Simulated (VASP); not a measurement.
# SiGeO4 in VASP: notebook, part 2 of 2

VASP 6.6.1. The steps go on from the part before.

### Step 3. Relaxation of cell and atoms, PBE

The input, INCAR:

```
SYSTEM = SiGeO4
  PREC = Accurate
  ENCUT = 600
  EDIFF = 1E-7
  ISMEAR = 0
  SIGMA = 0.02
  LREAL = .FALSE.
  LASPH = .TRUE.
  NELM = 120
  ALGO = Normal
  ISIF = 3
  LWAVE = .FALSE.
  LCHARG = .FALSE.
  GGA = PE
  IBRION = 2
  NSW = 100
  EDIFFG = -0.01
  GGA_COMPAT = .FALSE.
  NELMIN = 4
```

The input, KPOINTS:

```
Automatic mesh
0
G
  6 6 8
  0 0 0
```

The input, POSCAR:

```
SiGeO4
1.0
    3.0634468474     -3.1008893439      0.0000000000
    3.0634468474      3.1008893439      0.0000000000
    0.0000000000      0.0000000000      2.7983245459
Si Ge O
1 1 4
Direct
    0.5000000000      0.5000000000      0.5000000000
    0.0000000000      0.0000000000      0.0000000000
    0.6845903189      0.3154096811      0.0000000000
    0.2028214076      0.2028214076      0.5000000000
    0.3154096811      0.6845903189      0.0000000000
    0.7971785924      0.7971785924      0.5000000000
```

Potentials or basis: VASP PAW PBE potentials, release 64 (Si, Ge_d, O).

Run with:

```sh
$ cat potpaw_PBE.64/Si/POTCAR potpaw_PBE.64/Ge_d/POTCAR potpaw_PBE.64/O/POTCAR > POTCAR
$ mpirun -np 1 vasp_std > vasp.out
```

OUTCAR:

```text
SYSTEM = SiGeO4
   PREC = Accurate
   ENCUT = 600
   EDIFF = 1E-7
   ISMEAR = 0
   LREAL = .FALSE.
   LASPH = .TRUE.
   NELM = 120
   ISIF = 3
   GGA = PE
   IBRION = 2
   NSW = 100
   EDIFFG = -0.01
   NELMIN = 4

 ion  position               nearest neighbor table
   1  0.500  0.500  0.500-   3 1.81   5 1.81   3 1.81   5 1.81   4 1.82   6 1.82
   2  0.000  0.000  0.000-   4 1.87   6 1.87   4 1.87   6 1.87   5 1.96   3 1.96
   3  0.685  0.315  0.000-   1 1.81   1 1.81   2 1.96
   4  0.203  0.203  0.500-   1 1.82   2 1.87   2 1.87
   5  0.315  0.685  0.000-   1 1.81   1 1.81   2 1.96
   6  0.797  0.797  0.500-   1 1.82   2 1.87   2 1.87

  LATTYP: Found a base centered orthorhombic cell.
 ALAT       =     6.1268936948
 B/A-ratio  =     1.0122223425
 C/A-ratio  =     0.4567281049

  Lattice vectors:

 A1 = (   3.0634468474,  -3.1008893439,   0.0000000000)
 A2 = (   3.0634468474,   3.1008893439,   0.0000000000)
 A3 = (   0.0000000000,   0.0000000000,   2.7983245459)

Analysis of symmetry for initial positions (statically):
=====================================================================
 Subroutine PRICEL returns:
 Original cell was already a primitive cell.

 Routine SETGRP: Setting up the symmetry group for a
 base centered orthorhombic supercell.
[... 183 lines left out ...]
  -------------------------------------------------------------------------------------
  Total       -0.0686058     -0.0500441      0.0426830     -0.0000000      0.0000000      0.0000000
  in kB       -2.0675053     -1.5081292      1.2862971     -0.0000000      0.0000000      0.0000000
  external PRESSURE =      -0.7631125 kB  Pullay stress =       0.0000000 kB
[... 107 lines left out ...]
--------------------------------------- Ionic step        4  -------------------------------------------

 number of electron      42.0000010 magnetization

 Free energy of the ion-electron system (eV)
  ---------------------------------------------------
  ext. energy  EPLUGINS =         0.00000000
  ---------------------------------------------------
  free energy    TOTEN  =       -42.26268397 eV

  energy without entropy =      -42.26268397  energy(sigma->0) =      -42.26268397

 E-fermi :   6.6934     XC(G=0): -12.0264

 val. band max:        6.4939917755   @ k =   0.0000   0.0000   0.0000
 cond. band min:       9.2085336803   @ k =   0.0000   0.0000   0.0000
 fundamental gap:      2.7145419048
 Fermi energy:         6.6933548812

 k-point     1 :       0.0000    0.0000    0.0000
  band No.  band energies     occupation
      1     -18.1408      2.00000
      2     -17.8591      2.00000
      3     -17.8203      2.00000
      4     -17.7569      2.00000
      5     -17.7528      2.00000
      6     -14.9758      2.00000
[... 661 lines left out ...]
     24      15.6277      0.00000
     25      16.0130      0.00000

 [... further k-points ...]

------------------------ aborting loop because EDIFF is reached ----------------------------------------

  FORCE on cell =-STRESS in cart. coord.  units (eV):
  Direction    XX          YY          ZZ          XY          YZ          ZX
  --------------------------------------------------------------------------------------
  -------------------------------------------------------------------------------------
  Total        0.0175414      0.0227217      0.0088651     -0.0000000      0.0000000      0.0000000
  in kB        0.5290793      0.6853254      0.2673853     -0.0000000      0.0000000      0.0000000
  external PRESSURE =       0.4939300 kB  Pullay stress =       0.0000000 kB
[... 21 lines left out ...]
  FREE ENERGIE OF THE ION-ELECTRON SYSTEM (eV)
  ---------------------------------------------------
  free  energy   TOTEN  =       -42.2626839709 eV

  energy  without entropy=      -42.2626839709  energy(sigma->0) =      -42.26268397

 reached required accuracy - stopping structural energy minimisation
```

OSZICAR:

```text
N       E                     dE             d eps       ncg     rms          rms(c)
DAV:   1     0.425494271067E+03    0.42549E+03   -0.24653E+04  4082   0.392E+03
DAV:   2     0.391212373598E+01   -0.42158E+03   -0.40892E+03  3890   0.823E+02
DAV:   3    -0.453678292917E+02   -0.49280E+02   -0.48984E+02  3816   0.187E+02
[... 29 lines left out ...]
DAV:   1    -0.422627532953E+02   -0.84440E-04   -0.10594E-02  3483   0.868E-01    0.642E-02
DAV:   2    -0.422627146111E+02    0.38684E-04   -0.38292E-04  4309   0.187E-01    0.342E-02
DAV:   3    -0.422626851421E+02    0.29469E-04   -0.56223E-05  4624   0.128E-01    0.967E-03
DAV:   4    -0.422626839729E+02    0.11692E-05   -0.10828E-05  4548   0.276E-02    0.393E-03
DAV:   5    -0.422626839709E+02    0.19563E-08   -0.78375E-07  4316   0.998E-03
   4 F= -.42262684E+02 E0= -.42262684E+02  d E =-.151307E-04
```

CONTCAR:

```text
SiGeO4
   1.00000000000000
     3.0610750301081344   -3.0985974076784912    0.0000000000000000
     3.0610750301081344    3.0985974076784912    0.0000000000000000
     0.0000000000000000    0.0000000000000000    2.8001754290322745
  Si              Ge              O
     1     1     4
Direct
     0.5000000000000000    0.5000000000000000    0.5000000000000000
     0.0000000000000000    0.0000000000000000    1.0000000000000000
     0.6847851511853730    0.3152148488146271    1.0000000000000000
     0.2029301139346969    0.2029301139346969    0.5000000000000000
     0.3152148488146271    0.6847851511853730    0.0000000000000000
     0.7970698860653032    0.7970698860653032    0.5000000000000000

  0.00000000E+00  0.00000000E+00  0.00000000E+00
  0.00000000E+00  0.00000000E+00  0.00000000E+00
  0.00000000E+00  0.00000000E+00  0.00000000E+00
  0.00000000E+00  0.00000000E+00  0.00000000E+00
  0.00000000E+00  0.00000000E+00  0.00000000E+00
  0.00000000E+00  0.00000000E+00  0.00000000E+00
```

Run time: 6.2 min. Hardware: 1 thread of Oxide Virtual Turin-like, shared host; peak memory 0.21 GiB.

Results:

| Item | Value |
| --- | --- |
| Free energy | -42.2627 eV |
| Relaxed volume | 8.85 Å³/atom |
| Relaxed cell | a = 4.356 Å, b = 4.356 Å, c = 2.800 Å, α = 90.00°, β = 90.00°, γ = 90.70° |
| Space group after relaxing (to 0.1 Å) | Cmmm (No. 65) |
| Energy gained by relaxing | 0.0 meV/atom |
| Ionic steps | 4 |
| Pressure after relaxing | 0.0 GPa |
| Largest force after relaxing | 0.006 eV/Å |
| Band gap on the k mesh | 2.71 eV |

Forces in eV/Å, atoms in the order of the input:
```
Si   0.000  0.000  0.000
Ge   0.000  0.000  0.000
O    0.000 -0.004  0.000
O   -0.006  0.000  0.000
O    0.000  0.004  0.000
O    0.006  0.000  0.000
```

Final structure:
```yaml
crystal:
  lattice:
    - [3.06108, -3.09860, 0.00000]
    - [3.06108, 3.09860, 0.00000]
    - [0.00000, 0.00000, 2.80018]
  atoms:
    - { symbol: Si, position: [0.50000, 0.50000, 0.50000] }
    - { symbol: Ge, position: [0.00000, 0.00000, 0.00000] }
    - { symbol: O, position: [0.68479, 0.31521, 0.00000] }
    - { symbol: O, position: [0.20293, 0.20293, 0.50000] }
    - { symbol: O, position: [0.31521, 0.68479, 0.00000] }
    - { symbol: O, position: [0.79707, 0.79707, 0.50000] }
```

### Step 4. Relaxation of cell and atoms, PBE

The input, INCAR:

```
PREC = Accurate
ENCUT = 600
EDIFF = 1E-7
ISMEAR = 0
SIGMA = 0.01
LREAL = F
LASPH = T
NELM = 120
ALGO = Normal
ISIF = 3
LWAVE = F
LCHARG = F
GGA = PE
IBRION = 2
NSW = 80
EDIFFG = -0.001
GGA_COMPAT = F
NELMIN = 4
```

The input, KPOINTS:

```
regular mesh
0
Gamma
  6 6 8
```

The input, POSCAR:

```
SiGeO4
1.0
    3.0642732930     -3.1014609760      0.0000000000
    3.0642732930      3.1014609760      0.0000000000
    0.0000000000      0.0000000000      2.7984525287
Si Ge O
1 1 4
Direct
    0.5000000000      0.5000000000      0.5000000000
    0.0000000000      0.0000000000      0.0000000000
    0.6846658998      0.3153341002      0.0000000000
    0.2027643218      0.2027643218      0.5000000000
    0.3153341002      0.6846658998      0.0000000000
    0.7972356782      0.7972356782      0.5000000000
```

Potentials or basis: VASP PAW PBE potentials, release 64 (Si, Ge_d, O).

Run with:

```sh
$ cat potpaw_PBE.64/Si/POTCAR potpaw_PBE.64/Ge_d/POTCAR potpaw_PBE.64/O/POTCAR > POTCAR
$ mpirun -np 1 vasp_std > vasp.out
```

OUTCAR:

```text
PREC = Accurate
   ENCUT = 600
   EDIFF = 1E-7
   ISMEAR = 0
   LREAL = F
   LASPH = T
   NELM = 120
   ISIF = 3
   GGA = PE
   IBRION = 2
   NSW = 80
   EDIFFG = -0.001
   NELMIN = 4

 ion  position               nearest neighbor table
   1  0.500  0.500  0.500-   3 1.81   5 1.81   3 1.81   5 1.81   4 1.82   6 1.82
   2  0.000  0.000  0.000-   4 1.87   6 1.87   4 1.87   6 1.87   5 1.96   3 1.96
   3  0.685  0.315  0.000-   1 1.81   1 1.81   2 1.96
   4  0.203  0.203  0.500-   1 1.82   2 1.87   2 1.87
   5  0.315  0.685  0.000-   1 1.81   1 1.81   2 1.96
   6  0.797  0.797  0.500-   1 1.82   2 1.87   2 1.87

  LATTYP: Found a base centered orthorhombic cell.
 ALAT       =     6.1285465860
 B/A-ratio  =     1.0121358898
 C/A-ratio  =     0.4566258067

  Lattice vectors:

 A1 = (   3.0642732930,  -3.1014609760,   0.0000000000)
 A2 = (   3.0642732930,   3.1014609760,   0.0000000000)
 A3 = (   0.0000000000,   0.0000000000,   2.7984525287)

Analysis of symmetry for initial positions (statically):
=====================================================================
 Subroutine PRICEL returns:
 Original cell was already a primitive cell.

 Routine SETGRP: Setting up the symmetry group for a
[... 183 lines left out ...]
  --------------------------------------------------------------------------------------
  -------------------------------------------------------------------------------------
  Total       -0.1204855     -0.0937695      0.0094518      0.0000000      0.0000000      0.0000000
  in kB       -3.6291400     -2.8244282      0.2846965      0.0000000      0.0000000      0.0000000
  external PRESSURE =      -2.0562906 kB  Pullay stress =       0.0000000 kB
[... 187 lines left out ...]
--------------------------------------- Ionic step        6  -------------------------------------------

 number of electron      42.0000010 magnetization

 Free energy of the ion-electron system (eV)
  ---------------------------------------------------
  ext. energy  EPLUGINS =         0.00000000
  ---------------------------------------------------
  free energy    TOTEN  =       -42.26279274 eV

  energy without entropy =      -42.26279274  energy(sigma->0) =      -42.26279274

 E-fermi :   6.5668     XC(G=0): -12.0257

 val. band max:        6.4923247145   @ k =   0.0000   0.0000   0.0000
 cond. band min:       9.2066474145   @ k =   0.0000   0.0000   0.0000
 fundamental gap:      2.7143227000
 Fermi energy:         6.5667961570

 k-point     1 :       0.0000    0.0000    0.0000
  band No.  band energies     occupation
      1     -18.1423      2.00000
      2     -17.8605      2.00000
      3     -17.8216      2.00000
      4     -17.7582      2.00000
      5     -17.7542      2.00000
      6     -14.9764      2.00000
[... 661 lines left out ...]
     24      15.6269      0.00000
     25      16.0116      0.00000

 [... further k-points ...]

------------------------ aborting loop because EDIFF is reached ----------------------------------------

  FORCE on cell =-STRESS in cart. coord.  units (eV):
  Direction    XX          YY          ZZ          XY          YZ          ZX
  --------------------------------------------------------------------------------------
  -------------------------------------------------------------------------------------
  Total        0.0045054     -0.0054152      0.0000538      0.0000000      0.0000000      0.0000000
  in kB        0.1358753     -0.1633150      0.0016216      0.0000000      0.0000000      0.0000000
  external PRESSURE =      -0.0086061 kB  Pullay stress =       0.0000000 kB
[... 21 lines left out ...]
  FREE ENERGIE OF THE ION-ELECTRON SYSTEM (eV)
  ---------------------------------------------------
  free  energy   TOTEN  =       -42.2627927402 eV

  energy  without entropy=      -42.2627927402  energy(sigma->0) =      -42.26279274

 reached required accuracy - stopping structural energy minimisation
```

Wall time 8.5 min (1 thread of Oxide Virtual Turin-like, shared host); peak memory 0.22 GiB.

Results:

- Free energy: -42.2628 eV
- Relaxed volume: 8.85 Å³/atom
- Relaxed cell: a = 4.356 Å, b = 4.356 Å, c = 2.800 Å, α = 90.00°, β = 90.00°, γ = 90.70°
- Space group after relaxing (to 0.1 Å): Cmmm (No. 65)
- Energy gained by relaxing: 0.0 meV/atom
- Ionic steps: 6
- Pressure after relaxing: 0.0 GPa
- Band gap on the k mesh: 2.71 eV

The path:
```
step  energy change (eV)  largest force (eV/Å)  pressure (GPa)  volume (Å³)
   1              0.0000                0.0106           -0.21        53.19
   2             -0.0001                0.0174            0.16        53.10
   3             -0.0001                0.0151            0.10        53.12
   4             -0.0001                0.0039           -0.02        53.13
   5             -0.0001                0.0006            0.01        53.13
   6             -0.0001                0.0008            0.00        53.13
```

Final structure:
```
Si Ge O
1.0
     3.06118   -3.09898    0.00000
     3.06118    3.09898    0.00000
     0.00000    0.00000    2.80004
Si Ge O
1 1 4
Direct
  0.50000 0.50000 0.50000
  0.00000 0.00000 0.00000
  0.68479 0.31521 0.00000
  0.20290 0.20290 0.50000
  0.31521 0.68479 0.00000
  0.79710 0.79710 0.50000
```

Levels at points of the mesh, in eV from the valence-band top:
```
           k point  band 17  band 18  band 19  band 20  band 21  band 22  band 23  band 24  band 25
(0.00, 0.00, 0.00)    -2.46    -2.24    -0.86    -0.83     0.00     2.71     6.35     7.22     7.56
(0.50, 0.00, 0.00)    -2.98    -2.57    -1.84    -0.92    -0.88     4.87     6.45     7.97     8.28
(0.50, 0.50, 0.00)    -2.45    -2.42    -2.35    -2.19    -1.39     4.48     6.73     8.77     9.00
(0.00, 0.00, 0.50)    -3.75    -2.78    -2.27    -2.16    -2.13     5.69     8.42    10.35    10.69
(0.50, 0.00, 0.50)    -3.20    -2.06    -1.60    -1.46    -1.41     5.81     8.44     8.55     8.59
(0.50, 0.50, 0.50)    -3.66    -1.54    -1.53    -1.47    -1.09     4.38     6.18     9.49    10.69
```

### Step 5. The runs side by side

```csv
task,cell,k mesh,smearing,gap on the mesh (eV),pressure (GPa),relaxed volume (Å³/atom),largest force (eV/Å)
single point,"a = 4.356, b = 4.364, c = 5.597 Å, angles 90.0, 90.0, 90.7°, 12 atoms, atomic positions A",4 × 4 × 4,gaussian 0.1 eV,2.70,-0.3,-,0.01
relaxation of cell and atoms,"relaxed from a = 4.359, b = 4.359, c = 2.798 Å, angles 90.0, 90.0, 90.7°, 6 atoms, atomic positions B",6 × 6 × 8,gaussian 0.02 eV,2.71,0.0,8.85,0.01
relaxation of cell and atoms,"relaxed from a = 4.360, b = 4.360, c = 2.798 Å, angles 90.0, 90.0, 90.7°, 6 atoms, atomic positions B",6 × 6 × 8,gaussian 0.01 eV,2.71,0.0,8.85,-
```

Alike in all rows: level PBE; potentials or basis VASP PAW PBE potentials, release 64 (Si, Ge_d, O); no spin polarisation; cutoff (eV) 600.

Total energies depend on the potentials used, so only differences within one code and one set of settings carry meaning.
